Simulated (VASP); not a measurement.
# LaPPt3 (P4/nmm) in VASP: further runs

LaPPt3 is run at these levels: PBE; tasks: single point, relaxation of cell and atoms.

Program: VASP 6.6.1. These are calculated values, not measurements. Logs are shortened: lines on timing, memory, paths and dates and some standing lists are left out, and cuts for length are marked.

## 1. The cell of the first run

It takes space group P4/nmm (No. 129, tetragonal). Conventional cell: a = 5.812 Å, b = 5.812 Å, c = 5.543 Å, α = 90.00°, β = 90.00°, γ = 90.00°. Within 4.2 Å of La (site symmetry -4m2) lie 12 Pt at 3.01 to 3.45 Å and 4 P at 3.27 Å and 4 La at 4.11 Å. P (site symmetry 4mm) has 5 Pt at 2.29 to 2.42 Å within 3.0 Å. Pt (site symmetry 4mm) has 1 P at 2.29 Å and 4 Pt at 2.85 Å and 4 La at 3.01 Å within 3.1 Å. Within 3.2 Å of Pt (site symmetry 2/m) lie 2 P at 2.42 Å and 6 Pt at 2.85 to 2.91 Å.

## 2. Single point, PBE

INCAR reads:

```
ALGO     = Normal         # electronic algorithm
EDIFF    = 1E-6           # SCF threshold, eV
ENCUT    = 520            # plane-wave cutoff, eV
GGA      = PE             # functional
ISIF     = 2              # what is computed and relaxed
ISMEAR   = 0              # smearing method
LASPH    = T              # aspherical terms in the spheres
LCHARG   = F              # write CHGCAR
LREAL    = F              # projectors in reciprocal space
LWAVE    = F              # write WAVECAR
NBANDS   = 57             # bands
NELM     = 100            # most SCF steps
PREC     = Accurate       # precision mode
SIGMA    = 0.1            # smearing width, eV
```

KPOINTS reads:

```
k-points
0
Gamma
  4 4 4
```

POSCAR reads:

```
LaPPt3
1.0
    5.8122415068      0.0000000000      0.0000000000
    0.0000000000      5.8122415068      0.0000000000
    0.0000000000      0.0000000000      5.5432057950
La P Pt
2 2 6
Direct
    0.0000000000      0.0000000000      0.0000000000
    0.5000000000      0.5000000000      0.0000000000
    0.0000000000      0.5000000000      0.7296977602
    0.5000000000      0.0000000000      0.2703022398
    0.0000000000      0.5000000000      0.1434501039
    0.5000000000      0.0000000000      0.8565498961
    0.2500000000      0.2500000000      0.5000000000
    0.2500000000      0.7500000000      0.5000000000
    0.7500000000      0.7500000000      0.5000000000
    0.7500000000      0.2500000000      0.5000000000
```

Potentials or basis: VASP PAW PBE potentials, release 64 (La, P, Pt).

On the command line:

```sh
cat potpaw_PBE.64/La/POTCAR potpaw_PBE.64/P/POTCAR potpaw_PBE.64/Pt/POTCAR > POTCAR
mpirun -np 1 vasp_std > vasp.out
```

OUTCAR:

```text
EDIFF = 1E-6
   ENCUT = 520
   GGA = PE
   ISIF = 2
   ISMEAR = 0
   LASPH = T
   LREAL = F
   NELM = 100
   PREC = Accurate

 ion  position               nearest neighbor table
   1  0.000  0.000  0.000-   5 3.01   6 3.01   5 3.01   6 3.01   3 3.27   3 3.27   4 3.27   4 3.27
                             7 3.45   8 3.45   9 3.45  10 3.45   7 3.45   8 3.45   9 3.45  10 3.45
   2  0.500  0.500  0.000-   5 3.01   6 3.01   6 3.01   5 3.01   4 3.27   3 3.27   3 3.27   4 3.27
                             7 3.45   8 3.45   9 3.45  10 3.45   7 3.45   8 3.45   9 3.45  10 3.45
   3  0.000  0.500  0.730-   5 2.29   7 2.42   8 2.42   9 2.42  10 2.42   2 3.27   1 3.27   1 3.27
                             2 3.27
   4  0.500  0.000  0.270-   6 2.29   7 2.42   8 2.42   9 2.42  10 2.42   2 3.27   1 3.27   2 3.27
                             1 3.27
   5  0.000  0.500  0.143-   3 2.29   7 2.85   8 2.85   9 2.85  10 2.85   2 3.01   1 3.01   1 3.01
                             2 3.01
   6  0.500  0.000  0.857-   4 2.29   7 2.85   8 2.85   9 2.85  10 2.85   2 3.01   1 3.01   2 3.01
                             1 3.01
   7  0.250  0.250  0.500-   3 2.42   4 2.42   5 2.85   6 2.85   8 2.91  10 2.91   8 2.91  10 2.91
                             1 3.45   2 3.45   1 3.45   2 3.45
   8  0.250  0.750  0.500-   3 2.42   4 2.42   5 2.85   6 2.85   7 2.91   9 2.91   7 2.91   9 2.91
                             1 3.45   2 3.45   1 3.45   2 3.45
   9  0.750  0.750  0.500-   3 2.42   4 2.42   5 2.85   6 2.85   8 2.91  10 2.91  10 2.91   8 2.91
                             1 3.45   2 3.45   1 3.45   2 3.45
  10  0.750  0.250  0.500-   3 2.42   4 2.42   5 2.85   6 2.85   7 2.91   9 2.91   9 2.91   7 2.91
                             1 3.45   2 3.45   1 3.45   2 3.45

  LATTYP: Found a simple tetragonal cell.
 ALAT       =     5.8122415068
 C/A-ratio  =     0.9537122276

  Lattice vectors:

 A1 = (   5.8122415068,   0.0000000000,   0.0000000000)
 A2 = (   0.0000000000,   5.8122415068,   0.0000000000)
 A3 = (   0.0000000000,   0.0000000000,   5.5432057950)

Analysis of symmetry for initial positions (statically):
=====================================================================
 Subroutine PRICEL returns:
 Original cell was already a primitive cell.

 Routine SETGRP: Setting up the symmetry group for a
 simple tetragonal supercell.

 Subroutine GETGRP returns: Found 16 space group operations
 (whereof  8 operations were pure point group operations)
 out of a pool of 16 trial point group operations.

The static configuration has the point symmetry D_2d.
 The point group associated with its full space group is D_4h.

Analysis of symmetry for dynamics (positions and initial velocities):
=====================================================================
 Subroutine PRICEL returns:
 Original cell was already a primitive cell.

 Routine SETGRP: Setting up the symmetry group for a
 simple tetragonal supercell.

 Subroutine GETGRP returns: Found 16 space group operations
 (whereof  8 operations were pure point group operations)
 out of a pool of 16 trial point group operations.

The dynamic configuration has the point symmetry D_2d.
 The point group associated with its full space group is D_4h.

 Subroutine INISYM returns: Found 16 space group operations
 (whereof  8 operations are pure point group operations),
 and found     1 'primitive' translations

----------------------------------------------------------------------------------------

                                     Primitive cell

  volume of cell :     187.2614

  direct lattice vectors                    reciprocal lattice vectors
     5.812241507  0.000000000  0.000000000     0.172050662  0.000000000  0.000000000
     0.000000000  5.812241507  0.000000000     0.000000000  0.172050662  0.000000000
     0.000000000  0.000000000  5.543205795     0.000000000  0.000000000  0.180401024

  length of vectors
     5.812241507  5.812241507  5.543205795     0.172050662  0.172050662  0.180401024

  position of ions in fractional coordinates (direct lattice)
     0.000000000  0.000000000  0.000000000
     0.500000000  0.500000000  0.000000000
     0.000000000  0.500000000  0.729697760
     0.500000000  0.000000000  0.270302240
     0.000000000  0.500000000  0.143450104
     0.500000000  0.000000000  0.856549896
     0.250000000  0.250000000  0.500000000
     0.250000000  0.750000000  0.500000000
     0.750000000  0.750000000  0.500000000
     0.750000000  0.250000000  0.500000000

  ion indices of the primitive-cell ions
   primitive index   ion index
                 1           1
                 2           2
                 3           3
                 4           4
                 5           5
                 6           6
                 7           7
                 8           8
                 9           9
                10          10

----------------------------------------------------------------------------------------

 KPOINTS: k-points

Automatic generation of k-mesh.
 Grid dimensions read from file:
 generate k-points for:    4    4    4

 Generating k-lattice:

  Cartesian coordinates                     Fractional coordinates (reciprocal lattice)
     0.043012666  0.000000000  0.000000000     0.250000000  0.000000000  0.000000000
     0.000000000  0.043012666  0.000000000     0.000000000  0.250000000  0.000000000
     0.000000000  0.000000000  0.045100256     0.000000000  0.000000000  0.250000000

  Length of vectors
     0.043012666  0.043012666  0.045100256

  Shift w.r.t. Gamma in fractional coordinates (k-lattice)
     0.000000000  0.000000000  0.000000000

 Subroutine IBZKPT returns following result:
 ===========================================

 Found     18 irreducible k-points:

 Following reciprocal coordinates:
            Coordinates               Weight
  0.000000  0.000000  0.000000      1.000000
  0.250000  0.000000  0.000000      4.000000
  0.500000  0.000000  0.000000      2.000000
  0.250000  0.250000  0.000000      4.000000
  0.500000  0.250000  0.000000      4.000000
  0.500000  0.500000  0.000000      1.000000
[... 10 lines left out ...]
  0.500000  0.250000  0.500000      4.000000
  0.500000  0.500000  0.500000      1.000000
   k-points           NKPTS =     18   k-points in BZ     NKDIM =     18   number of bands    NBANDS=     57
   number of dos      NEDOS =    301   number of ions     NIONS =     10
   total plane-waves  NPLWV =  96768
   dimension x,y,z NGX =    48 NGY =   48 NGZ =   42
   dimension x,y,z NGXF=    96 NGYF=   96 NGZF=   84
   ions per type =               2   2   6
   NGX,Y,Z   is equivalent  to a cutoff of  13.73, 13.73, 12.60 a.u.
   NGXF,Y,Z  is equivalent  to a cutoff of  27.46, 27.46, 25.19 a.u.
 SYSTEM =  unknown system
   PREC   = accura    normal or accurate (medium, high low for compatibility)
   ISTART =      0    job   : 0-new  1-cont  2-samecut
   ICHARG =      2    charge: 1-file 2-atom 10-const
   ISPIN  =      1    spin polarized calculation?
   LNONCOLLINEAR =      F non collinear calculations
   LSORBIT =      F    spin-orbit coupling
   LASPH  =      T    aspherical Exc in radial PAW
   ENCUT  =  520.0 eV  38.22 Ry    6.18 a.u.  10.81 10.81 10.31*2*pi/ulx,y,z
   NELM   =    100;   NELMIN=  2; NELMDL= -5     # of ELM steps
   EDIFF  = 0.1E-05   stopping-criterion for ELM
   LREAL  =      F    real-space projection
   EDIFFG = 0.1E-04   stopping-criterion for IOM
   NSW    =      0    number of steps for IOM
   IBRION =     -1    ionic relax: 0-MD 1-quasi-New 2-CG
   NFREE  =      0    steps in history (QN), initial steepest desc. (CG)
   ISIF   =      2    stress and relaxation
   ISYM   =      2    0-nonsym 1-usesym 2-fastsym
   POTIM  = 0.5000    time-step for ionic-motion
   TEBEG  =    0.0;   TEEND  =   0.0 temperature during run
   PSTRESS=    0.0 pullay stress
   NELECT =      92.0000    total number of electrons
   NUPDOWN=      -1.0000    fix difference up-down
   EMIN   =  10.00;   EMAX   =-10.00  energy-range for DOS
   EFERMI =   0.00;   METHOD = LEGACY
   ISMEAR =     0;   SIGMA  =   0.10  broadening in eV -4-tet -1-fermi 0-gaus
   EFERMI_NEDOS =   21; number of points for ismear=-14 and -15
   IALGO  =     38    algorithm
   IMIX   =      4    mixing-type and parameters
     AMIX     =   0.40;   BMIX     =  1.00
     AMIX_MAG =   1.60;   BMIX_MAG =  1.00
  volume/ion in A,a.u.               =      18.73       126.37
  Fermi-wavevector in a.u.,A,eV,Ry     =   1.291778  2.441107 22.703924  1.668691
  Thomas-Fermi vector in A             =   2.423527
   LORBIT       =      0    0 simple, 1 ext, 2 COOP (PROOUT), +10 PAW based schemes
   GGA     = PE    functional components
   LHFCALC =     F    Hartree Fock is set to
   AEXX    =    0.0000 exact exchange contribution
   IVDW    =     0    specifies the selected vdW correction
   LEPSILON=     F    determine dielectric tensor
   LRPA    =     F    only Hartree local field effects (RPA)
 non-spin polarized calculation
 Gauss-broadening in eV      SIGMA  =   0.10
  energy-cutoff  :      520.00
  volume of cell :      187.26
 maximum number of plane-waves:      5088
 NGX is ok and might be reduce to    48
   NGX = 21   NGY = 21   NGZ = 21

 number of electron      92.0000007 magnetization

 Free energy of the ion-electron system (eV)
  ---------------------------------------------------
  ext. energy  EPLUGINS =         0.00000000
  ---------------------------------------------------
  free energy    TOTEN  =       -67.64700905 eV

  energy without entropy =      -67.63373987  energy(sigma->0) =      -67.64037446

 E-fermi :  10.1368     XC(G=0): -11.8407

 val. band max:       10.0690858055   @ k =   0.5000   0.0000   0.5000
 cond. band min:      10.1803325031   @ k =   0.5000   0.0000   0.0000
 fundamental gap:      0.1112466976
 Fermi energy:        10.1367904654

 k-point     1 :       0.0000    0.0000    0.0000
  band No.  band energies     occupation
      1     -22.3812      2.00000
      2     -22.3310      2.00000
      3      -6.4406      2.00000
      4      -6.4406      2.00000
      5      -6.2329      2.00000
      6      -6.1255      2.00000
[... 49 lines left out ...]
     56      12.5183      0.00000
     57      12.5466      0.00000

 k-point     2 :       0.2500    0.0000    0.0000
  band No.  band energies     occupation
      1     -22.3726      2.00000
      2     -22.3370      2.00000
      3      -6.4432      2.00000
      4      -6.3904      2.00000
      5      -6.2097      2.00000
      6      -6.1982      2.00000
[... 49 lines left out ...]
     56      12.4780      0.00000
     57      12.4973      0.00000

 k-point     3 :       0.5000    0.0000    0.0000
  band No.  band energies     occupation
      1     -22.3536      2.00000
      2     -22.3536      2.00000
      3      -6.3771      2.00000
      4      -6.3771      2.00000
      5      -6.2642      2.00000
      6      -6.2642      2.00000
[... 834 lines left out ...]
      1     -22.3517      2.00000
      2     -22.3517      2.00000
      3      -6.5187      2.00000
      4      -6.5187      2.00000
      5      -6.1927      2.00000
      6      -6.1927      2.00000
[... 49 lines left out ...]
     56      12.4542      0.00000
     57      12.5207      0.00000

 k-point    18 :       0.5000    0.5000    0.5000
  band No.  band energies     occupation
      1     -22.3503      2.00000
      2     -22.3503      2.00000
      3      -6.6122      2.00000
      4      -6.6122      2.00000
      5      -6.1775      2.00000
      6      -6.1775      2.00000
[... 49 lines left out ...]
     56      12.4461      0.00000
     57      12.5817      0.00000

------------------------ aborting loop because EDIFF is reached ----------------------------------------

  FORCE on cell =-STRESS in cart. coord.  units (eV):
  Direction    XX          YY          ZZ          XY          YZ          ZX
  --------------------------------------------------------------------------------------
  -------------------------------------------------------------------------------------
  Total       -0.2541857     -0.2541857     -0.3012513      0.0000000      0.0000000      0.0000000
  in kB       -2.1747703     -2.1747703     -2.5774553      0.0000000      0.0000000      0.0000000
  external PRESSURE =      -2.3089987 kB  Pullay stress =       0.0000000 kB

 VOLUME and BASIS-vectors are now :
 -----------------------------------------------------------------------------
  energy-cutoff  :      520.00
  volume of cell :      187.26
      direct lattice vectors                 reciprocal lattice vectors
     5.812241507  0.000000000  0.000000000     0.172050662  0.000000000  0.000000000
     0.000000000  5.812241507  0.000000000     0.000000000  0.172050662  0.000000000
     0.000000000  0.000000000  5.543205795     0.000000000  0.000000000  0.180401024

 POSITION                                       TOTAL-FORCE (eV/Angst)
 -----------------------------------------------------------------------------------
      0.00000      0.00000      0.00000         0.000000     -0.000000     -0.000000
      2.90612      2.90612      0.00000         0.000000      0.000000     -0.000000
      0.00000      2.90612      4.04486         0.000000      0.000000     -0.034395
      2.90612      0.00000      1.49834         0.000000      0.000000      0.034395
      0.00000      2.90612      0.79517         0.000000      0.000000      0.033731
      2.90612      0.00000      4.74803        -0.000000      0.000000     -0.033731
      1.45306      1.45306      2.77160         0.000000     -0.000000     -0.000000
      1.45306      4.35918      2.77160        -0.000000      0.000000     -0.000000
      4.35918      4.35918      2.77160         0.000000      0.000000      0.000000
      4.35918      1.45306      2.77160         0.000000     -0.000000     -0.000000
 -----------------------------------------------------------------------------------
    total drift:                                0.000000      0.000000      0.000000

  FREE ENERGIE OF THE ION-ELECTRON SYSTEM (eV)
  ---------------------------------------------------
  free  energy   TOTEN  =       -67.6470090458 eV

  energy  without entropy=      -67.6337398695  energy(sigma->0) =      -67.64037446
```

Wall time 8.5 min (1 thread of Intel Xeon 8259CL, shared host); peak memory 0.4 GiB.

Results:

```yaml
Free_energy: -67.6470 eV
Pressure: -0.2 GPa
Largest_force: 0.034 eV/Å
Band_gap_on_the_k_mesh: zero (bands 46 and 47 overlap by 0.79 eV)
```

Forces in eV/Å, atoms in the order of the input:
```
La   0.000  0.000  0.000
La   0.000  0.000  0.000
P    0.000  0.000 -0.034
P    0.000  0.000  0.034
Pt   0.000  0.000  0.034
Pt   0.000  0.000 -0.034
Pt   0.000  0.000  0.000
Pt   0.000  0.000  0.000
Pt   0.000  0.000  0.000
Pt   0.000  0.000  0.000
```

Caveat: spin-orbit coupling is left out, which moves the levels of the heavy elements.

## 3. Single point, PBE

INCAR reads:

```
PREC = Accurate
ENCUT = 520
EDIFF = 1E-7
ISMEAR = 0
SIGMA = 0.1
LREAL = False
LASPH = True
NELM = 80
ALGO = Normal
ISIF = 2
LWAVE = False
LCHARG = True
GGA = PE
LELF = True
LVHAR = True
NBANDS = 57
```

KPOINTS reads:

```
Automatic mesh
0
Gamma
  6 6 6
```

POSCAR reads:

```
LaPPt3
1.0
    5.8174437305      0.0000000000      0.0000000000
    0.0000000000      5.8174437305      0.0000000000
    0.0000000000      0.0000000000      5.5391637801
La P Pt
2 2 6
Direct
    0.0000000000      0.0000000000      0.0000000000
    0.5000000000      0.5000000000      0.0000000000
    0.0000000000      0.5000000000      0.7284472990
    0.5000000000      0.0000000000      0.2715527010
    0.0000000000      0.5000000000      0.1429133212
    0.5000000000      0.0000000000      0.8570866788
    0.2500000000      0.2500000000      0.5000000000
    0.2500000000      0.7500000000      0.5000000000
    0.7500000000      0.7500000000      0.5000000000
    0.7500000000      0.2500000000      0.5000000000
```

Potentials or basis: VASP PAW PBE potentials, release 64 (La, P, Pt).

On the command line:

```sh
cat potpaw_PBE.64/La/POTCAR potpaw_PBE.64/P/POTCAR potpaw_PBE.64/Pt/POTCAR > POTCAR
mpirun -np 1 vasp_std > vasp.out
```

It took 22 min on 1 thread of Intel Xeon 8259CL, shared host; peak memory 0.56 GiB.

Results (log left out):

```
Free energy            : -67.6304 eV
Pressure               : -0.3 GPa
Largest force          : 0.008 eV/Å
Band gap on the k mesh : zero (bands 46 and 47 overlap by 0.74 eV)
```

Forces in eV/Å, atoms in the order of the input:
```
La   0.000  0.000  0.000
La   0.000  0.000  0.000
P    0.000  0.000 -0.008
P    0.000  0.000  0.008
Pt   0.000  0.000 -0.001
Pt   0.000  0.000  0.001
Pt   0.000  0.000  0.000
Pt   0.000  0.000  0.000
Pt   0.000  0.000  0.000
Pt   0.000  0.000  0.000
```

Stress tensor (GPa, compression positive):
```
-0.25  0.00  0.00
 0.00 -0.25  0.00
 0.00  0.00 -0.33
```

Levels at points of the mesh, in eV from the Fermi level:
```tsv
k point	band 42	band 43	band 44	band 45	band 46	band 47	band 48	band 49	band 50	band 51
(0.00, 0.00, 0.00)	-1.66	-1.66	-1.04	-1.00	-0.31	0.52	0.52	0.86	0.86	1.59
(0.50, 0.00, 0.00)	-1.69	-1.39	-1.39	-0.14	-0.14	0.07	0.07	0.94	0.94	2.02
(0.50, 0.50, 0.00)	-2.12	-1.18	-1.18	-0.48	-0.48	-0.25	-0.25	1.35	1.35	1.84
(0.00, 0.00, 0.50)	-1.59	-0.89	-0.31	0.08	0.20	0.62	0.62	1.16	1.16	1.79
(0.50, 0.00, 0.50)	-1.71	-1.31	-1.31	-0.04	-0.04	0.46	0.46	0.81	0.81	2.22
(0.50, 0.50, 0.50)	-1.80	-1.74	-1.74	-1.45	-1.45	1.20	1.20	1.66	1.66	1.87
```

Caveat: spin-orbit coupling is left out, which moves the levels of the heavy elements.

(Part 1 of 2 ends here.)

The gap in the log of VASP goes by the Fermi energy; the results here count the filled bands.